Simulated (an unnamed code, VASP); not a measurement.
## LiNbO3 in VASP and in the unnamed code

```xyz
10
Lattice="2.5922 1.4966 4.5630 -2.5922 1.4966 4.5630 0.0000 -2.9933 4.5630" Properties=species:S:1:pos:R:3 pbc="T T T"
Li    0.0000    0.0000    3.4223
Li    0.0000    0.0000   10.2668
Nb    0.0000    0.0000    6.8445
Nb    0.0000    0.0000    0.0000
O    -0.6301   -1.4966    5.7038
O    -0.9811    1.2940    5.7038
O     0.6301    1.4966    7.9853
O    -1.6112   -0.2026    7.9853
O     0.9811   -1.2940    7.9853
O     1.6112    0.2026    5.7038
```

Alike in both runs: task single point; functional PBE0; k mesh 4 × 4 × 4; no spin polarisation.

|  | VASP | unnamed code |
| --- | --- | --- |
| version | VASP 6.6.1 | unnamed code |
| potentials or method | VASP PAW PBE potentials, release 64 (Li_sv, Nb_sv, O) | plane waves, PAW |
| plane-wave cutoff (eV) | 520 | 420 |
| occupations | gaussian, width 0.01 eV | fixed |
| valence electrons in the cell | 68 | 68 |

|  | VASP | unnamed code | unnamed code less VASP |
| --- | --- | --- | --- |
| gap on the k mesh at the Fermi level (eV) | 4.72 | 4.72 | +0.006 |
| rms of the force components (eV/Å) | 0.091 | 0.078 | -0.0125 |

Atom by atom the forces differ by 0.013 eV/Å (rms over components). The unnamed code's warnings: stress exchange threshold loose, stress scf threshold loose.

Noted on VASP's run: the cutoff is under 1.25 times that of the potentials, so the pressure is a little rough.

Cost of the runs:

|  | VASP | unnamed code |
| --- | --- | --- |
| wall time | not given | 84 s |
| run on | 4 cores (one MPI rank each) | 4 threads |
| processor | Intel Xeon 6975P-C (Granite Rapids) | Arm Neoverse V2 |
| launch command | `mpirun -np 4 vasp_std > vasp.out` | `dft run input.yaml --threads 4 --pin off --max-ram 6451MiB --backend cpu --events-out ev --progress --plain --runs-dir out` |

Each time is that of a single run on a host shared with other jobs, which can slow it. A run may also have computed things that aren't shown. The unnamed code was a development build. These times show the scale of the cost.
